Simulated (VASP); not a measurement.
Wanted: the native input for a VASP 6.6.1 run.

```
Task                   : single point
Functional             : PBE
Potentials or basis    : VASP PAW PBE potentials, release 64 (Al, Pt)
Cutoff                 : 520 eV
k mesh                 : 6 × 6 × 1
Occupations            : gaussian, width 0.1 eV
Spin                   : no spin polarisation
Dipole correction      : yes
Further INCAR settings : ALGO = Normal; EDIFF = 1e-07; NBANDS = 35
```

The structure of Al12Pt lies in POSCAR:

```
Al12Pt
1.0
    5.7135165837      0.0000000000      0.0000000000
   -2.8567582918      4.9480505064      0.0000000000
    0.0000000000      0.0000000000     20.1013782055
Al Pt
12 1
Direct
    0.3333333333      0.1666666667      0.1989913308
    0.3333333333      0.6666666667      0.1989913308
    0.8333333333      0.1666666667      0.1989913308
    0.8333333333      0.6666666667      0.1989913308
    0.1666666667      0.3333333333      0.3134471548
    0.1666666667      0.8333333333      0.3134471548
    0.6666666667      0.3333333333      0.3134471548
    0.6666666667      0.8333333333      0.3134471548
    0.0000000000      0.0000000000      0.4278999240
    0.0000000000      0.5000000000      0.4278999240
    0.5000000000      0.0000000000      0.4278999240
    0.5000000000      0.5000000000      0.4278999240
    0.0000000000      0.0833333333      0.5344001872
```

These files were run (other wordings do the same):

INCAR

```
PREC = Accurate
ENCUT = 520
EDIFF = 1E-7
ISMEAR = 0
SIGMA = 0.1
LREAL = False
LASPH = True
NELM = 80
ALGO = Normal
ISIF = 2
LWAVE = False
LCHARG = False
LDIPOL = True
IDIPOL = 3
DIPOL = 0.5 0.5 0.330
GGA = PE
NBANDS = 35
```

KPOINTS

```
Automatic mesh
0
Gamma
  6 6 1
```

Potentials or basis: VASP PAW PBE potentials, release 64 (Al, Pt).

The run is started by

```sh
$ cat potpaw_PBE.64/Al/POTCAR potpaw_PBE.64/Pt/POTCAR > POTCAR
$ mpirun -np 1 vasp_std > vasp.out
```

Results of the run:

The largest force is 1.425 eV/Å and the band gap on the k mesh is zero (bands 23 and 24 overlap by 0.80 eV).

Caveat: spin-orbit coupling is left out, which moves the levels of the heavy elements.

Run time: 12 min on 1 thread of Intel(R) Xeon(R) Platinum 8259CL CPU @ 2.50GHz (Skylake/Cascade Lake), with other jobs on the host, peak memory 0.76 GiB.
